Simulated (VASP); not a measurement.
Input of a VASP 6.6.1 run:

POSCAR

```
HPbNO4
1.0
    6.4345300000      0.0000000000      0.0087200000
    0.0000000000      4.1108900000      0.0000000000
   -3.1488400000      0.0000000000      7.7202600000
H Pb N O
2 2 2 8
Direct
    0.2935600000      0.0966200000      0.5119500000
    0.7064400000      0.5966200000      0.4880500000
    0.9850400000      0.6050500000      0.2926400000
    0.0149600000      0.1050400000      0.7073600000
    0.5923000000      0.3658700000      0.7929000000
    0.4077000000      0.8658700000      0.2071000000
    0.1282400000      0.0919800000      0.4567200000
    0.4141900000      0.4619000000      0.8056400000
    0.7804200000      0.4654400000      0.8940100000
    0.5839600000      0.1626200000      0.6732500000
    0.8717600000      0.5919800000      0.5432800000
    0.5858100000      0.9619000000      0.1943600000
    0.2195800000      0.9654400000      0.1059900000
    0.4160400000      0.6626200000      0.3267500000
```

The input INCAR.step1:

```
SYSTEM = HPbNO4
PREC     = Accurate       ! precision mode
ENCUT    = 520            ! plane-wave cutoff, eV
EDIFF    = 1E-5           ! SCF threshold, eV
ISMEAR   = -1             ! smearing method
SIGMA    = 0.05           ! smearing width, eV
LREAL    = .False.        ! projectors in reciprocal space
LASPH    = .True.         ! aspherical terms in the spheres
NELM     = 80             ! most SCF steps
ALGO     = Normal         ! electronic algorithm
ISIF     = 2              ! what is computed and relaxed
LWAVE    = .True.         ! write WAVECAR
LCHARG   = .False.        ! write CHGCAR
GGA      = PE             ! functional
NBANDS   = 57             ! bands
KPAR     = 2
```

Contents of INCAR.step2:

```
SYSTEM = HPbNO4
PREC     = Accurate       ! precision mode
ENCUT    = 520            ! plane-wave cutoff, eV
EDIFF    = 1E-6           ! SCF threshold, eV
ISMEAR   = -1             ! smearing method
SIGMA    = 0.05           ! smearing width, eV
LREAL    = .False.        ! projectors in reciprocal space
LASPH    = .True.         ! aspherical terms in the spheres
NELM     = 80             ! most SCF steps
ALGO     = Normal         ! electronic algorithm
ISIF     = 2              ! what is computed and relaxed
LWAVE    = .False.        ! write WAVECAR
LCHARG   = .False.        ! write CHGCAR
GGA      = PE             ! functional
LHFCALC  = .True.         ! exact exchange
AEXX     = 0.25           ! exact-exchange fraction
PRECFOCK = Fast         
ISTART   = 1            
NBANDS   = 57             ! bands
KPAR     = 2
```

Contents of KPOINTS:

```
Automatic mesh
0
Gamma
  2 3 2
  0 0 0
```

Potentials or basis: VASP PAW PBE potentials, release 64 (H, Pb_d, N, O).

Launch:

```bash
$ cat potpaw_PBE.64/H/POTCAR potpaw_PBE.64/Pb_d/POTCAR potpaw_PBE.64/N/POTCAR potpaw_PBE.64/O/POTCAR > POTCAR
$ cp INCAR.step1 INCAR
$ mpirun -np 2 vasp_std > vasp.out
$ cp INCAR.step2 INCAR
$ mpirun -np 2 vasp_std > vasp.out
```

Problem. What does it give for the pressure?

Solution. -3.6 GPa.

Problem. Predict the largest force.

Solution. 1.051 eV/Å.

Stress tensor (GPa, compression positive):
```
-4.60  0.00 -0.45
 0.00 -2.79  0.00
-0.45  0.00 -3.36
```

Caveat: the k points lie up to 0.53 Å⁻¹ apart; the standard files for N, O and F lose accuracy on very short bonds; the PAW data sets were made with another functional, which shifts forces and pressure a little.

Run time: the PBE0 single point behind this (14 atoms in its input) took 21 min of wall time on 2 MPI ranks of AMD EPYC 7R13 (Zen 3). The host was shared, so the time is rough.
